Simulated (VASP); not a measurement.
Sb, 4 atoms in the cell. Symmetry: P2_1/m, No. 11, monoclinic system. The conventional cell has a = 4.528 Å, b = 4.421 Å, c = 6.500 Å, α = 90.00°, β = 101.72°, γ = 90.00°. Within 3.8 Å of Sb (site symmetry m) lie 7 Sb at 2.92 to 3.75 Å. Sb (site symmetry m) has 7 Sb at 2.92 to 3.74 Å within 3.8 Å. 

```yaml
Program: VASP 6.6.1
Task: electric field gradients
Functional: LDA
Potentials_or_basis: VASP PAW LDA potentials, release 64 (Sb_d_GW)
Cutoff: 400 eV
k_mesh: 9 × 9 × 7
Occupations: fermi-dirac, width 0.08 eV
Spin: no spin polarisation
Dipole_correction: no
Further_INCAR_settings: ALGO = Normal; EDIFF = 1e-08; NBANDS = 38
```

Potentials or basis: VASP PAW LDA potentials, release 64 (Sb_d_GW).

Launch:

```bash
$ cat potpaw_LDA.64/Sb_d_GW/POTCAR > POTCAR
$ mpirun -np 1 vasp_std > vasp.out
```

Hardware: 1 thread of Intel(R) Xeon(R) Platinum 8259CL CPU @ 2.50GHz (Skylake/Cascade Lake), on a shared host.

Estimate the wall time of this run.

It took 10 min on 1 thread of Intel(R) Xeon(R) Platinum 8259CL CPU @ 2.50GHz (Skylake/Cascade Lake), on a shared host, peak memory 0.49 GiB. Counts: scf iterations 15, k points 160.
